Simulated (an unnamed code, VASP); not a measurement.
## Two plane-wave programs on AgI

```
CELL_PARAMETERS angstrom
4.44106 0.00000 0.00000
-2.22053 3.84607 0.00000
0.00000 0.00000 14.88056
ATOMIC_POSITIONS crystal
Ag 0.00000 0.00000 0.32371
Ag 0.66667 0.33333 0.42639
Ag 0.33333 0.66667 0.92639
Ag 0.00000 0.00000 0.82371
I 0.00000 0.00000 0.01601
I 0.66667 0.33333 0.23389
I 0.33333 0.66667 0.73389
I 0.00000 0.00000 0.51601
```

Alike in both runs: task single point; functional r2SCAN; k mesh 6 × 6 × 2; no spin polarisation.

```csv
,VASP,unnamed code
version,VASP 6.6.1,unnamed code
potentials or method,"VASP PAW PBE potentials, release 64 (Ag, I)","plane waves, PAW"
plane-wave cutoff (eV),550,500
occupations,"gaussian, width 0.01 eV",fixed
valence electrons in the cell,72,144
```

VASP gave:

* gap on the k mesh at the Fermi level (eV): 1.91
* pressure (GPa): 1.0
* traceless stress, the component that is largest in VASP (GPa): -0.07
* rms of the force components (eV/Å): 0.006

Task: What did the unnamed code give for the same quantities?

Result: gap on the k mesh at the Fermi level (eV): 1.94; pressure (GPa): 1.0; traceless stress, the component that is largest in VASP (GPa): -0.06; rms of the force components (eV/Å): 0.006.

VASP's potentials were made for PBE, not for r2SCAN. Atom by atom the forces differ by 0.002 eV/Å (rms over components). VASP's potentials hold 72 valence electrons a cell and the unnamed code's 144, so a difference there can come from the potentials and not from the codes.

Neither program's run includes spin-orbit coupling.

Run times:

- unnamed code: 28 s of wall time on 2 threads of an AMD EPYC 7R13 (Zen 3), started by `dft run input.yaml --threads 2 --pin off --max-ram 29491MiB --backend cpu --events-out ev --progress --plain --runs-dir out`.

Each time is that of a single run on a host shared with other jobs, which can slow it. A time includes anything else that the run computed. The unnamed code was a development build.
